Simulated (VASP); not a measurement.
# LaH2 (I4/mmm) in VASP: relaxation of cell and atoms with PBEsol

Aim: the relaxation of cell and atoms of LaH2 with PBEsol.

All numbers are computed with VASP 6.6.1; they aren't measurements. Logs are shortened: lines on timing, memory, paths and dates and some standing lists are left out, and cuts for length are marked.

## (1) The cell of the first run

The structure is tetragonal, space group I4/mmm (No. 139). The conventional cell has a = 4.158 Å, b = 4.158 Å, c = 5.101 Å, α = 90.00°, β = 90.00°, γ = 90.00°. Within 3.2 Å of La (site symmetry 4/mmm) lie 8 H at 2.44 Å. H (site symmetry -4m2) has 4 La at 2.44 Å and 6 H at 2.55 to 2.94 Å within 3.2 Å.

## (2) Relaxation of cell and atoms, PBEsol

File INCAR:

```
PREC     = Accurate       # precision mode
ENCUT    = 600            # plane-wave cutoff, eV
EDIFF    = 1E-6           # SCF threshold, eV
ISMEAR   = 0              # smearing method
SIGMA    = 0.05           # smearing width, eV
LREAL    = F              # projectors in reciprocal space
LASPH    = T              # aspherical terms in the spheres
NELM     = 100            # most SCF steps
ALGO     = Normal         # electronic algorithm
ISIF     = 3              # what is computed and relaxed
LWAVE    = F              # write WAVECAR
LCHARG   = F              # write CHGCAR
GGA      = PS             # functional
IBRION   = 2              # ionic algorithm
NSW      = 80             # ionic steps
EDIFFG   = -0.01          # ionic threshold
```

File KPOINTS:

```
Automatic mesh
0
Gamma
  10 10 10
```

File POSCAR:

```
LaH2
1.0
   -2.0790494699      2.0790494699      2.5506387399
    2.0790494699     -2.0790494699      2.5506387399
    2.0790494699      2.0790494699     -2.5506387399
La H
1 2
Direct
    0.0000000000      0.0000000000      0.0000000000
    0.7500000000      0.2500000000      0.5000000000
    0.2500000000      0.7500000000      0.5000000000
```

Potentials or basis: VASP PAW PBE potentials, release 64 (La, H).

Run with:

```bash
> cat potpaw_PBE.64/La/POTCAR potpaw_PBE.64/H/POTCAR > POTCAR
> mpirun -np 1 vasp_std > vasp.out
```

OUTCAR:

```text
PREC = Accurate
   ENCUT = 600
   EDIFF = 1E-6
   ISMEAR = 0
   LREAL = F
   LASPH = T
   NELM = 100
   ISIF = 3
   GGA = PS
   IBRION = 2
   NSW = 80
   EDIFFG = -0.01

 ion  position               nearest neighbor table
   1  0.000  0.000  0.000-
   2  0.750  0.250  0.500-
   3  0.250  0.750  0.500-

  LATTYP: Found a body centered tetragonal cell.
 ALAT       =     4.1580989398
 C/A-ratio  =     1.2268292683

  Lattice vectors:

 A1 = (  -2.0790494699,   2.0790494699,   2.5506387399)
 A2 = (   2.0790494699,  -2.0790494699,   2.5506387399)
 A3 = (   2.0790494699,   2.0790494699,  -2.5506387399)

Analysis of symmetry for initial positions (statically):
=====================================================================
 Subroutine PRICEL returns:
 Original cell was already a primitive cell.

 Routine SETGRP: Setting up the symmetry group for a
 body centered tetragonal supercell.

 Subroutine GETGRP returns: Found 16 space group operations
 (whereof 16 operations were pure point group operations)
 out of a pool of 16 trial point group operations.

The static configuration has the point symmetry D_4h.

Analysis of symmetry for dynamics (positions and initial velocities):
=====================================================================
 Subroutine PRICEL returns:
 Original cell was already a primitive cell.

 Routine SETGRP: Setting up the symmetry group for a
 body centered tetragonal supercell.

 Subroutine GETGRP returns: Found 16 space group operations
 (whereof 16 operations were pure point group operations)
 out of a pool of 16 trial point group operations.

The dynamic configuration has the point symmetry D_4h.

 Subroutine INISYM returns: Found 16 space group operations
 (whereof 16 operations are pure point group operations),
 and found     1 'primitive' translations

----------------------------------------------------------------------------------------

                                     Primitive cell

  volume of cell :      44.1000

  direct lattice vectors                    reciprocal lattice vectors
    -2.079049470  2.079049470  2.550638740     0.000000000  0.240494518  0.196029329
     2.079049470 -2.079049470  2.550638740     0.240494518  0.000000000  0.196029329
     2.079049470  2.079049470 -2.550638740     0.240494518  0.240494518  0.000000000

  length of vectors
     3.892383766  3.892383766  3.892383766     0.310266194  0.310266194  0.340110609

  position of ions in fractional coordinates (direct lattice)
     0.000000000  0.000000000  0.000000000
     0.750000000  0.250000000  0.500000000
     0.250000000  0.750000000  0.500000000

  ion indices of the primitive-cell ions
   primitive index   ion index
                 1           1
                 2           2
                 3           3

----------------------------------------------------------------------------------------

 KPOINTS: Automatic mesh

Automatic generation of k-mesh.
 Grid dimensions read from file:
 generate k-points for:   10   10   10

 Generating k-lattice:

  Cartesian coordinates                     Fractional coordinates (reciprocal lattice)
     0.000000000  0.024049452  0.019602933     0.100000000  0.000000000  0.000000000
     0.024049452  0.000000000  0.019602933     0.000000000  0.100000000  0.000000000
     0.024049452  0.024049452  0.000000000     0.000000000  0.000000000  0.100000000

  Length of vectors
     0.031026619  0.031026619  0.034011061

  Shift w.r.t. Gamma in fractional coordinates (k-lattice)
     0.000000000  0.000000000  0.000000000

 Subroutine IBZKPT returns following result:
 ===========================================

 Found    102 irreducible k-points:

 Following reciprocal coordinates:
            Coordinates               Weight
  0.000000  0.000000  0.000000      1.000000
  0.100000 -0.000000  0.000000      8.000000
  0.200000 -0.000000  0.000000      8.000000
  0.300000 -0.000000  0.000000      8.000000
  0.400000  0.000000 -0.000000      8.000000
  0.500000 -0.000000  0.000000      4.000000
[... 16 lines left out ...]
  0.300000  0.300000  0.000000      8.000000
  0.400000  0.300000  0.000000     16.000000
 [... further k-points ...]
   k-points           NKPTS =    102   k-points in BZ     NKDIM =    102   number of bands    NBANDS=     10
   number of dos      NEDOS =    301   number of ions     NIONS =      3
   total plane-waves  NPLWV =  32768
   dimension x,y,z NGX =    32 NGY =   32 NGZ =   32
   dimension x,y,z NGXF=    64 NGYF=   64 NGZF=   64
   ions per type =               1   2
   NGX,Y,Z   is equivalent  to a cutoff of  13.67, 13.67, 13.67 a.u.
   NGXF,Y,Z  is equivalent  to a cutoff of  27.33, 27.33, 27.33 a.u.
 SYSTEM =  unknown system
   PREC   = accura    normal or accurate (medium, high low for compatibility)
   ISTART =      0    job   : 0-new  1-cont  2-samecut
   ICHARG =      2    charge: 1-file 2-atom 10-const
   ISPIN  =      1    spin polarized calculation?
   LNONCOLLINEAR =      F non collinear calculations
   LSORBIT =      F    spin-orbit coupling
   LASPH  =      T    aspherical Exc in radial PAW
   ENCUT  =  600.0 eV  44.10 Ry    6.64 a.u.   7.77  7.77  7.77*2*pi/ulx,y,z
   NELM   =    100;   NELMIN=  2; NELMDL= -5     # of ELM steps
   EDIFF  = 0.1E-05   stopping-criterion for ELM
   LREAL  =      F    real-space projection
   EDIFFG = -.1E-01   stopping-criterion for IOM
   NSW    =     80    number of steps for IOM
   IBRION =      2    ionic relax: 0-MD 1-quasi-New 2-CG
   NFREE  =      1    steps in history (QN), initial steepest desc. (CG)
   ISIF   =      3    stress and relaxation
   ISYM   =      2    0-nonsym 1-usesym 2-fastsym
   POTIM  = 0.5000    time-step for ionic-motion
   TEBEG  =    0.0;   TEEND  =   0.0 temperature during run
   PSTRESS=    0.0 pullay stress
   NELECT =      13.0000    total number of electrons
   NUPDOWN=      -1.0000    fix difference up-down
   EMIN   =  10.00;   EMAX   =-10.00  energy-range for DOS
   EFERMI =   0.00;   METHOD = LEGACY
   ISMEAR =     0;   SIGMA  =   0.05  broadening in eV -4-tet -1-fermi 0-gaus
   EFERMI_NEDOS =   21; number of points for ismear=-14 and -15
   IALGO  =     38    algorithm
   IMIX   =      4    mixing-type and parameters
     AMIX     =   0.40;   BMIX     =  1.00
     AMIX_MAG =   1.60;   BMIX_MAG =  1.00
  volume/ion in A,a.u.               =      14.70        99.20
  Fermi-wavevector in a.u.,A,eV,Ry     =   1.089540  2.058932 16.151434  1.187097
  Thomas-Fermi vector in A             =   2.225745
   LORBIT       =      0    0 simple, 1 ext, 2 COOP (PROOUT), +10 PAW based schemes
   GGA     = PS    functional components
   LHFCALC =     F    Hartree Fock is set to
   AEXX    =    0.0000 exact exchange contribution
   IVDW    =     0    specifies the selected vdW correction
   LEPSILON=     F    determine dielectric tensor
   LRPA    =     F    only Hartree local field effects (RPA)
 conjugate gradient relaxation of ions
 non-spin polarized calculation
 Gauss-broadening in eV      SIGMA  =   0.05
  energy-cutoff  :      600.00
  volume of cell :       44.10
 maximum number of plane-waves:      1514
   NGX = 15   NGY = 15   NGZ = 15

--------------------------------------- Ionic step        1  -------------------------------------------

 number of electron      13.0000002 magnetization

 Free energy of the ion-electron system (eV)
  ---------------------------------------------------
  ext. energy  EPLUGINS =         0.00000000
  ---------------------------------------------------
  free energy    TOTEN  =       -13.82486600 eV

  energy without entropy =      -13.82387206  energy(sigma->0) =      -13.82436903

------------------------ aborting loop because EDIFF is reached ----------------------------------------

  FORCE on cell =-STRESS in cart. coord.  units (eV):
  Direction    XX          YY          ZZ          XY          YZ          ZX
  --------------------------------------------------------------------------------------
  -------------------------------------------------------------------------------------
  Total       -0.8248052     -0.8248052      0.6638056      0.0000000      0.0000000      0.0000000
  in kB      -29.9656285    -29.9656285     24.1164253      0.0000000      0.0000000      0.0000000
  external PRESSURE =     -11.9382773 kB  Pullay stress =       0.0000000 kB
[... 92 lines left out ...]
  FREE ENERGIE OF THE ION-ELECTRON SYSTEM (eV)
  ---------------------------------------------------
  free  energy   TOTEN  =       -13.8633455839 eV

  energy  without entropy=      -13.8625414464  energy(sigma->0) =      -13.86294352

[... ionic steps 4 to 8 ...]

--------------------------------------- Ionic step        9  -------------------------------------------

 number of electron      13.0000001 magnetization

------------------------ aborting loop because EDIFF is reached ----------------------------------------

  FORCE on cell =-STRESS in cart. coord.  units (eV):
  Direction    XX          YY          ZZ          XY          YZ          ZX
  --------------------------------------------------------------------------------------
  -------------------------------------------------------------------------------------
  Total       -0.0249134     -0.0249134     -0.0384290      0.0000000     -0.0000000      0.0000000
  in kB       -0.9111250     -0.9111250     -1.4054159      0.0000000     -0.0000000      0.0000000
  external PRESSURE =      -1.0758887 kB  Pullay stress =       0.0000000 kB
[... 59 lines left out ...]
  energy  without entropy=      -13.8906564339  energy(sigma->0) =      -13.89109187

--------------------------------------- Ionic step       11  -------------------------------------------

 number of electron      13.0000001 magnetization

 Free energy of the ion-electron system (eV)
  ---------------------------------------------------
  ext. energy  EPLUGINS =         0.00000000
  ---------------------------------------------------
  free energy    TOTEN  =       -13.89156052 eV

  energy without entropy =      -13.89068900  energy(sigma->0) =      -13.89112476

 E-fermi :   6.5320     XC(G=0):  -9.7090

 val. band max:        6.4741473195   @ k =  -0.2000   0.5000   0.2000
 cond. band min:       6.5555171047   @ k =  -0.4000   0.2000   0.0000
 fundamental gap:      0.0813697852
 Fermi energy:         6.5320068291

 k-point     1 :       0.0000    0.0000    0.0000
  band No.  band energies     occupation
      1     -26.1050      2.00000
      2      -9.3470      2.00000
      3      -9.3470      2.00000
      4      -9.3466      2.00000
      5       0.2469      2.00000
      6       4.3417      2.00000
      7       7.5698      0.00000
      8       7.5698      0.00000
      9       7.5781      0.00000
     10       8.5588      0.00000
[... 287 lines left out ...]
 k-point    24 :       0.4000    0.3000    0.0000
  band No.  band energies     occupation
      1     -25.9555      2.00000
      2     -10.1991      2.00000
      3      -9.9531      2.00000
      4      -9.5834      2.00000
      5       2.3205      2.00000
      6       3.3838      2.00000
      7       6.0238      2.00000
      8       8.3663      0.00000
      9       8.4107      0.00000
     10       8.5723      0.00000

 [... further k-points ...]
[... 5 lines left out ...]
  --------------------------------------------------------------------------------------
  -------------------------------------------------------------------------------------
  Total        0.0013705      0.0013705      0.0022358      0.0000000      0.0000000      0.0000000
  in kB        0.0502073      0.0502073      0.0819060      0.0000000      0.0000000      0.0000000
  external PRESSURE =       0.0607735 kB  Pullay stress =       0.0000000 kB
[... 18 lines left out ...]
  FREE ENERGIE OF THE ION-ELECTRON SYSTEM (eV)
  ---------------------------------------------------
  free  energy   TOTEN  =       -13.8915605155 eV

  energy  without entropy=      -13.8906889972  energy(sigma->0) =      -13.89112476

 reached required accuracy - stopping structural energy minimisation
```

Run time: 3.6 min. Hardware: 1 thread of Intel Xeon Platinum 8488C (Sapphire Rapids), shared host; peak memory 0.25 GiB.

Results:

- Free energy: -13.8916 eV
- Relaxed volume: 14.58 Å³/atom
- Relaxed cell: a = 3.954 Å, b = 3.954 Å, c = 3.954 Å, α = 119.96°, β = 119.96°, γ = 90.07°
- Space group after relaxing (to 0.1 Å): Fm-3m (No. 225)
- Energy gained by relaxing: 22.2 meV/atom
- Ionic steps: 11
- Pressure after relaxing: 0.0 GPa
- Band gap on the k mesh: zero (an odd number of electrons rules out a gap without spin polarisation)

The path:
| step | energy change (eV) | largest force (eV/Å) | pressure (GPa) | volume (Å³) |
| --- | --- | --- | --- | --- |
| 1 | 0.0000 | 0.0000 | -1.19 | 44.10 |
| 2 | -0.0236 | 0.0000 | 0.09 | 43.40 |
| 3 | -0.0385 | 0.0000 | 2.03 | 42.35 |
| 4 | -0.0570 | 0.0000 | 0.76 | 43.20 |
| 5 | -0.0593 | 0.0000 | -1.77 | 44.97 |
| 6 | -0.0645 | 0.0000 | -0.61 | 44.14 |
| 7 | -0.0645 | 0.0000 | -0.68 | 44.18 |
| 8 | -0.0665 | 0.0000 | -0.24 | 43.90 |
| 9 | -0.0667 | 0.0000 | -0.11 | 43.81 |
| 10 | -0.0667 | 0.0000 | -0.10 | 43.80 |
| 11 | -0.0667 | 0.0000 | 0.01 | 43.74 |

Final structure:
```cif
data_structure
_symmetry_space_group_name_H-M 'P 1'
_symmetry_Int_Tables_number 1
_cell_length_a 3.9539
_cell_length_b 3.9539
_cell_length_c 3.9539
_cell_angle_alpha 119.959
_cell_angle_beta 119.959
_cell_angle_gamma 90.071
_cell_volume 43.74
loop_
_atom_site_label
_atom_site_type_symbol
_atom_site_fract_x
_atom_site_fract_y
_atom_site_fract_z
_atom_site_occupancy
La1 La 0.00000 0.00000 0.00000 1
H1 H 0.75000 0.25000 0.50000 1
H2 H 0.25000 0.75000 0.50000 1
```

Caveat: the PAW data sets were made with another functional, which shifts forces and pressure a little; spin-orbit coupling is left out, which moves the levels of the heavy elements.
